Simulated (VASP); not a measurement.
# NiO (Fm-3m) in VASP: settings compared, part 3 of 3

VASP 6.6.1.

## 4. Single point, r2SCAN, collinear spin, ferromagnetic start

Contents of POSCAR:

```
NiO
1.0
    0.0000000000      2.0913095100      2.0913095100
    2.0913095100      0.0000000000      2.0913095100
    2.0913095100      2.0913095100      0.0000000000
Ni O
1 1
Direct
    0.0000000000      0.0000000000      0.0000000000
    0.5000000000      0.5000000000      0.5000000000
```

Contents of INCAR.step1:

```
SYSTEM = NiO
PREC     = Accurate       ! precision mode
ENCUT    = 520            ! plane-wave cutoff, eV
ISMEAR   = -1             ! smearing method
SIGMA    = 0.05           ! smearing width, eV
LREAL    = .FALSE.        ! projectors in reciprocal space
LASPH    = .TRUE.         ! aspherical terms in the spheres
NELM     = 150            ! most SCF steps
ISPIN    = 2              ! spin polarisation
MAGMOM   = 1 0            ! initial moments
LMAXMIX  = 4              ! l up to which the mixer works
NBANDS   = 19             ! bands
GGA      = PE             ! functional
ALGO     = Normal         ! electronic algorithm
EDIFF    = 1E-4           ! SCF threshold, eV
LWAVE    = .TRUE.         ! write WAVECAR
LCHARG   = .FALSE.        ! write CHGCAR
```

Contents of INCAR.step2:

```
SYSTEM = NiO
PREC     = Accurate       ! precision mode
ENCUT    = 520            ! plane-wave cutoff, eV
EDIFF    = 1E-6           ! SCF threshold, eV
ISMEAR   = -1             ! smearing method
SIGMA    = 0.05           ! smearing width, eV
LREAL    = .FALSE.        ! projectors in reciprocal space
LASPH    = .TRUE.         ! aspherical terms in the spheres
NELM     = 150            ! most SCF steps
ALGO     = Normal         ! electronic algorithm
ISIF     = 2              ! what is computed and relaxed
LWAVE    = .FALSE.        ! write WAVECAR
LCHARG   = .FALSE.        ! write CHGCAR
ISPIN    = 2              ! spin polarisation
MAGMOM   = 1 0            ! initial moments
LORBIT   = 11             ! projections on sites
LMAXMIX  = 4              ! l up to which the mixer works
METAGGA  = R2SCAN         ! meta-GGA
LMIXTAU  = .TRUE.       
NBANDS   = 19             ! bands
ISTART   = 1
```

Contents of KPOINTS:

```
regular mesh
0
G
  6 6 6
  0 0 0
```

Potentials or basis: VASP PAW PBE potentials, release 64 (Ni, O).

Started as:

```console
$ cat potpaw_PBE.64/Ni/POTCAR potpaw_PBE.64/O/POTCAR > POTCAR
$ cp INCAR.step1 INCAR
$ mpirun -np 1 vasp_std > vasp.out
$ cp INCAR.step2 INCAR
$ mpirun -np 1 vasp_std > vasp.out
```

OUTCAR:

```text
SYSTEM = NiO
   PREC = Accurate
   ENCUT = 520
   EDIFF = 1E-6
   ISMEAR = -1
   LREAL = .FALSE.
   LASPH = .TRUE.
   NELM = 150
   ISIF = 2
   ISPIN = 2
   LORBIT = 11
   METAGGA = R2SCAN
   ISTART = 1

 ion  position               nearest neighbor table
   1  0.000  0.000  0.000-   2 2.09   2 2.09   2 2.09   2 2.09   2 2.09   2 2.09
   2  0.500  0.500  0.500-   1 2.09   1 2.09   1 2.09   1 2.09   1 2.09   1 2.09

  LATTYP: Found a face centered cubic cell.
 ALAT       =     4.1826190200

  Lattice vectors:

 A1 = (   0.0000000000,   2.0913095100,   2.0913095100)
 A2 = (   2.0913095100,   0.0000000000,   2.0913095100)
 A3 = (   2.0913095100,   2.0913095100,   0.0000000000)

Analysis of symmetry for initial positions (statically):
=====================================================================
 Subroutine PRICEL returns:
 Original cell was already a primitive cell.

 Routine SETGRP: Setting up the symmetry group for a
 face centered cubic supercell.

 Subroutine GETGRP returns: Found 48 space group operations
 (whereof 48 operations were pure point group operations)
 out of a pool of 48 trial point group operations.

The static configuration has the point symmetry O_h .

Analysis of symmetry for dynamics (positions and initial velocities):
=====================================================================
 Subroutine PRICEL returns:
 Original cell was already a primitive cell.

 Routine SETGRP: Setting up the symmetry group for a
 face centered cubic supercell.

 Subroutine GETGRP returns: Found 48 space group operations
 (whereof 48 operations were pure point group operations)
 out of a pool of 48 trial point group operations.

The dynamic configuration has the point symmetry O_h .

Analysis of structural, dynamic, and magnetic symmetry:
=====================================================================
 Subroutine PRICEL returns:
 Original cell was already a primitive cell.

 Routine SETGRP: Setting up the symmetry group for a
 face centered cubic supercell.

 Subroutine GETGRP returns: Found 48 space group operations
 (whereof 48 operations were pure point group operations)
 out of a pool of 48 trial point group operations.

The overall configuration has the point symmetry O_h .

 Subroutine INISYM returns: Found 48 space group operations
 (whereof 48 operations are pure point group operations),
 and found     1 'primitive' translations

----------------------------------------------------------------------------------------

                                     Primitive cell

  volume of cell :      18.2930

  direct lattice vectors                    reciprocal lattice vectors
     0.000000000  2.091309510  2.091309510    -0.239084649  0.239084649  0.239084649
     2.091309510  0.000000000  2.091309510     0.239084649 -0.239084649  0.239084649
     2.091309510  2.091309510  0.000000000     0.239084649  0.239084649 -0.239084649

  length of vectors
     2.957558272  2.957558272  2.957558272     0.414106759  0.414106759  0.414106759

  position of ions in fractional coordinates (direct lattice)
     0.000000000  0.000000000  0.000000000
     0.500000000  0.500000000  0.500000000

[... 59 lines left out ...]
   ISTART =      1    job   : 0-new  1-cont  2-samecut
   ICHARG =      0    charge: 1-file 2-atom 10-const
   ISPIN  =      2    spin polarized calculation?
   LNONCOLLINEAR =      F non collinear calculations
   LSORBIT =      F    spin-orbit coupling
   LASPH  =      T    aspherical Exc in radial PAW
   ENCUT  =  520.0 eV  38.22 Ry    6.18 a.u.   5.50  5.50  5.50*2*pi/ulx,y,z
   NELM   =    150;   NELMIN=  2; NELMDL=  0     # of ELM steps
   EDIFF  = 0.1E-05   stopping-criterion for ELM
   LREAL  =      F    real-space projection
   EDIFFG = 0.1E-04   stopping-criterion for IOM
   NSW    =      0    number of steps for IOM
   IBRION =     -1    ionic relax: 0-MD 1-quasi-New 2-CG
   NFREE  =      0    steps in history (QN), initial steepest desc. (CG)
   ISIF   =      2    stress and relaxation
   ISYM   =      2    0-nonsym 1-usesym 2-fastsym
   POTIM  = 0.5000    time-step for ionic-motion
   TEBEG  =    0.0;   TEEND  =   0.0 temperature during run
   PSTRESS=    0.0 pullay stress
   NELECT =      16.0000    total number of electrons
   NUPDOWN=      -1.0000    fix difference up-down
   EMIN   =  10.00;   EMAX   =-10.00  energy-range for DOS
   EFERMI =   0.00;   METHOD = LEGACY
   ISMEAR =    -1;   SIGMA  =   0.05  broadening in eV -4-tet -1-fermi 0-gaus
   EFERMI_NEDOS =   21; number of points for ismear=-14 and -15
   IALGO  =     38    algorithm
   IMIX   =      4    mixing-type and parameters
     AMIX     =   0.40;   BMIX     =  1.00
     AMIX_MAG =   1.60;   BMIX_MAG =  1.00
  volume/ion in A,a.u.               =       9.15        61.72
  Fermi-wavevector in a.u.,A,eV,Ry     =   1.565621  2.958594 33.350161  2.451168
  Thomas-Fermi vector in A             =   2.668070
   LORBIT       =     11    0 simple, 1 ext, 2 COOP (PROOUT), +10 PAW based schemes
   METAGGA = R2SCAN    functional components
   LHFCALC =     F    Hartree Fock is set to
   AEXX    =    0.0000 exact exchange contribution
   IVDW    =     0    specifies the selected vdW correction
   LEPSILON=     F    determine dielectric tensor
   LRPA    =     F    only Hartree local field effects (RPA)
 spin polarized calculation
  energy-cutoff  :      520.00
  volume of cell :       18.29
 maximum number of plane-waves:       531
 NGX is ok and might be reduce to    24
   NGX = 11   NGY = 11   NGZ = 11

 number of electron      16.0000005 magnetization       1.9999919

 Free energy of the ion-electron system (eV)
  ---------------------------------------------------
  ext. energy  EPLUGINS =         0.00000000
  ---------------------------------------------------
  free energy    TOTEN  =       -20.10980056 eV

  energy without entropy =      -20.10978633  energy(sigma->0) =      -20.10979345

 E-fermi :   7.8494     XC(G=0): -13.3801

 val. band max:        7.4539302530   @ k =   0.5000   0.0000   0.0000
 cond. band min:       8.1796249103   @ k =   0.0000   0.0000   0.0000
 fundamental gap:      0.7256946573
 Fermi energy:         7.8494495980

 spin component 1

 k-point     1 :       0.0000    0.0000    0.0000
  band No.  band energies     occupation
      1     -13.5947      1.00000
      2       3.4730      1.00000
      3       3.4730      1.00000
      4       4.3628      1.00000
      5       4.3629      1.00000
      6       4.3630      1.00000
[... 328 lines left out ...]
      5       4.1907      1.00000
      6       4.8207      1.00000
[... 11 lines left out ...]
     18      41.2363      0.00000
     19      44.1824      0.00000
 Fermi energy:         7.8494495980

 spin component 2

 k-point     1 :       0.0000    0.0000    0.0000
  band No.  band energies     occupation
      1     -13.0629      1.00000
      2       5.2473      1.00000
      3       5.2476      1.00000
      4       5.2477      1.00000
      5       5.3635      1.00000
      6       5.3635      1.00000
[... 329 lines left out ...]
      6       6.2388      1.00000
[... 11 lines left out ...]
     18      41.4660      0.00000
     19      44.9196      0.00000

------------------------ aborting loop because EDIFF is reached ----------------------------------------

  FORCE on cell =-STRESS in cart. coord.  units (eV):
  Direction    XX          YY          ZZ          XY          YZ          ZX
  --------------------------------------------------------------------------------------
  -------------------------------------------------------------------------------------
  Total        0.1175572      0.1175572      0.1175572     -0.0000000      0.0000000      0.0000000
  in kB       10.2961509     10.2961509     10.2961509     -0.0000000      0.0000000      0.0000000
  external PRESSURE =      10.2961509 kB  Pullay stress =       0.0000000 kB

 VOLUME and BASIS-vectors are now :
 -----------------------------------------------------------------------------
  energy-cutoff  :      520.00
  volume of cell :       18.29
      direct lattice vectors                 reciprocal lattice vectors
     0.000000000  2.091309510  2.091309510    -0.239084649  0.239084649  0.239084649
     2.091309510  0.000000000  2.091309510     0.239084649 -0.239084649  0.239084649
     2.091309510  2.091309510  0.000000000     0.239084649  0.239084649 -0.239084649

 POSITION                                       TOTAL-FORCE (eV/Angst)
 -----------------------------------------------------------------------------------
      0.00000      0.00000      0.00000        -0.000000     -0.000000      0.000000
      2.09131      2.09131      2.09131         0.000000      0.000000     -0.000000
 -----------------------------------------------------------------------------------
    total drift:                                0.000000     -0.000000     -0.000000

  FREE ENERGIE OF THE ION-ELECTRON SYSTEM (eV)
  ---------------------------------------------------
  free  energy   TOTEN  =       -20.1098005609 eV

  energy  without entropy=      -20.1097863326  energy(sigma->0) =      -20.10979345

 total charge

# of ion       s       p       d       tot
------------------------------------------
    1        0.335   0.416   8.170   8.921
    2        1.555   3.493   0.000   5.048
--------------------------------------------------
tot          1.890   3.909   8.170  13.969

 magnetization (x)

# of ion       s       p       d       tot
------------------------------------------
    1        0.011   0.012   1.670   1.693
    2        0.028   0.248   0.000   0.276
--------------------------------------------------
tot          0.039   0.259   1.670   1.969
```

Run time: 30 s. Hardware: 1 thread of Intel Xeon Platinum 8559C (Emerald Rapids), shared host; peak memory 0.15 GiB.

What came out:

```
Free energy                                           : -20.1098 eV
Pressure                                              : 1.0 GPa
Band gap on the k mesh                                : 0.73 eV, indirect (least direct gap 1.79 eV)
Net moment                                            : 2.00 μB per cell
Site moments                                          : Ni +1.69; O +0.28 μB
Valence electrons inside the program's atomic spheres : Ni 8.92; O 5.05
```

Caveat: the k points lie up to 0.43 Å⁻¹ apart; the PAW data sets were made with another functional, which shifts forces and pressure a little; a cell with one magnetic atom can't hold antiferromagnetic order, which such compounds often take. r2SCAN opens gaps a little over a GGA but as a rule still falls short of measured ones.

## 5. Single point, PBE

Contents of INCAR:

```
SYSTEM = NiO
PREC = Accurate ; ENCUT = 520
EDIFF = 1E-6 ; ISMEAR = -1
SIGMA = 0.05 ; LREAL = .False.
LASPH = .True. ; NELM = 80
ALGO = Normal ; ISIF = 2
LWAVE = .False. ; LCHARG = .True.
GGA = PE ; LELF = .True.
LVHAR = .True. ; NBANDS = 15
```

Contents of KPOINTS:

```
Automatic mesh
0
Gamma
  11 11 11
  0 0 0
```

POSCAR is that of step 4.

Started as:

```console
$ cat potpaw_PBE.64/Ni/POTCAR potpaw_PBE.64/O/POTCAR > POTCAR
$ mpirun -np 1 vasp_std > vasp.out
```

Wall time 40 s (1 thread of AMD EPYC 7R13, shared host); peak memory 0.12 GiB.

The run converged. Its results:

* Free energy: -11.3835 eV
* Pressure: -2.9 GPa
* Band gap on the k mesh: zero (band 8 reaches 9.04 eV, above the bottom of band 9 at 6.28 eV)

Levels at points of the mesh, in eV from the Fermi level:
```tsv
k point	band 4	band 5	band 6	band 7	band 8	band 9	band 10	band 11	band 12	band 13
(0.00, 0.00, 0.00)	-3.09	-1.85	-1.85	-1.85	-1.53	-1.53	1.62	17.84	19.07	19.07
```

Caveat: the run has no spin polarisation; semilocal functionals often make such compounds metallic where correlation or magnetic order opens a gap, which also shifts bond lengths. Spin polarisation is off, so any magnetic state and its effect on volume and gap are missing.

## 6. Single point, PBE, collinear spin, ferromagnetic start

Contents of INCAR:

```
SYSTEM = NiO
ALGO = Normal
EDIFF = 1E-6
ENCUT = 520
GGA = PE
ISIF = 2
ISMEAR = -1
ISPIN = 2
LASPH = .TRUE.
LCHARG = .FALSE.
LMAXMIX = 4
LORBIT = 11
LREAL = .FALSE.
LWAVE = .FALSE.
MAGMOM = -0.88 0
NBANDS = 19
NELM = 150
PREC = Accurate
SIGMA = 0.05
```

Contents of KPOINTS:

```
k-points
0
G
  11 11 11
  0 0 0
```

POSCAR is that of step 5.

Potentials or basis: VASP PAW PBE potentials, release 64 (Ni, O).

Started as:

```console
$ cat potpaw_PBE.64/Ni/POTCAR potpaw_PBE.64/O/POTCAR > POTCAR
$ mpirun -np 1 vasp_std > vasp.out
```

Wall time 2 min (1 thread of AMD EPYC 7R13, shared host); peak memory 0.14 GiB.

The run converged. Its results:

```yaml
Free_energy: -11.4778 eV
Pressure: 3.7 GPa
Net_moment: -1.70 μB per cell
Site_moments: Ni -1.41; O -0.26 μB
Valence_electrons_inside_the_program's_atomic_spheres: Ni 8.98; O 4.98
```

Levels at points of the mesh, in eV from the Fermi level:
Spin up:
```tsv
k point	band 5	band 6	band 7	band 8	band 9	band 10
(0.00, 0.00, 0.00)	-1.82	-1.82	-1.82	-0.61	-0.61	1.85
```
Spin down:
| k point | band 6 | band 7 | band 8 | band 9 | band 10 | band 11 | band 12 | band 13 |
| --- | --- | --- | --- | --- | --- | --- | --- | --- |
| (0.00, 0.00, 0.00) | -2.98 | -2.61 | -2.61 | -2.61 | 1.52 | 17.85 | 18.90 | 18.90 |

Caveat: a cell with one magnetic atom can't hold antiferromagnetic order, which such compounds often take; semilocal functionals often make such compounds metallic where correlation or magnetic order opens a gap, which also shifts bond lengths. With open d or f shells a metallic result of PBE can be an artefact of self-interaction; +U or a hybrid may open a gap.

## 7. Summary

| level | spin | k mesh | gap on the mesh (eV) | pressure (GPa) | moment (μB) |
| --- | --- | --- | --- | --- | --- |
| PBE | collinear, ferromagnetic start | 6 × 6 × 6 | none | 3.9 | 1.72 |
| revPBE | collinear, ferromagnetic start | 6 × 6 × 6 | none | 8.7 | 1.75 |
| r2SCAN | collinear, ferromagnetic start | 6 × 6 × 6 | 0.73 | 1.0 | 2.00 |
| PBE | off | 11 × 11 × 11 | none | -2.9 | - |
| PBE | collinear, ferromagnetic start | 11 × 11 × 11 | none | 3.7 | 1.70 |

Alike in all rows: task single point; potentials or basis VASP PAW PBE potentials, release 64 (Ni, O); cell as given; cutoff (eV) 520; smearing fermi-dirac 0.05 eV.

Caveats: some runs use coarse meshes; a cell with one magnetic atom can't hold antiferromagnetic order, which such compounds often take (some runs); semilocal functionals often make such compounds metallic where correlation or magnetic order opens a gap, which also shifts bond lengths (some runs); the PAW data sets were made with another functional, which shifts forces and pressure a little (some runs).

Absolute energies hang on the potentials; compare differences alone.

## 8. How close it comes

Step 5. Measured gap of NiO: 4.3 eV (quoted in “Local correlations, non-local screening, multiplets, and band formation in NiO”, 2012, arxiv:1210.6675). This calculation gives 0.00 eV (-4.30 eV). So large a miss can be the level of theory's own, or it may mean another phase, state or a wrong row. The value is that of PBE on a finite k mesh, which can miss the band edges, without temperature or zero-point motion. Semilocal functionals fall short of measured gaps as a rule.
